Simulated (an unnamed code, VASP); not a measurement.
**GeI in VASP and in the unnamed code**

```
Ge I
1.0
     2.10250    1.21388    3.46406
    -2.10250    1.21388    3.46406
     0.00000   -2.42776    3.46406
Ge I
1 1
Direct
  0.50000 0.50000 0.50000
  0.00000 0.00000 0.00000
```

Alike in both runs: task single point; functional PBE; k mesh 6 × 6 × 6; occupations gaussian, width 0.1 eV; no spin polarisation.

```csv
,VASP,unnamed code
version,VASP 6.6.1,unnamed code
potentials or method,"VASP PAW PBE potentials, release 64 (Ge_d, I)","scalar-relativistic, plane waves, PAW"
plane-wave cutoff (eV),520,420
valence electrons in the cell,21,31
```

```csv
,VASP,unnamed code,unnamed code less VASP
gap on the k mesh at the Fermi level (eV),none,none,-
pressure (GPa),7.7,7.7,+0.01
"traceless stress, the component that is largest in VASP (GPa)",0.32,0.32,-0.002
```

A gap of «none» marks a metal or a gap that the smearing closes. VASP's potentials hold 21 valence electrons a cell and the unnamed code's 31, so a difference there can come from the potentials and not from the codes.

Neither program's run includes spin-orbit coupling.

Run times:

- unnamed code: 3.1 s of wall time on 1 thread of an Arm Neoverse V1, started by `dft run input.yaml --threads 1 --pin off --max-ram 2048MiB --backend cpu --events-out ev --progress --plain --runs-dir out`.

Each time is that of a single run on a host shared with other jobs, which can slow it. A run may also have computed things that aren't shown. The unnamed code was a development build.
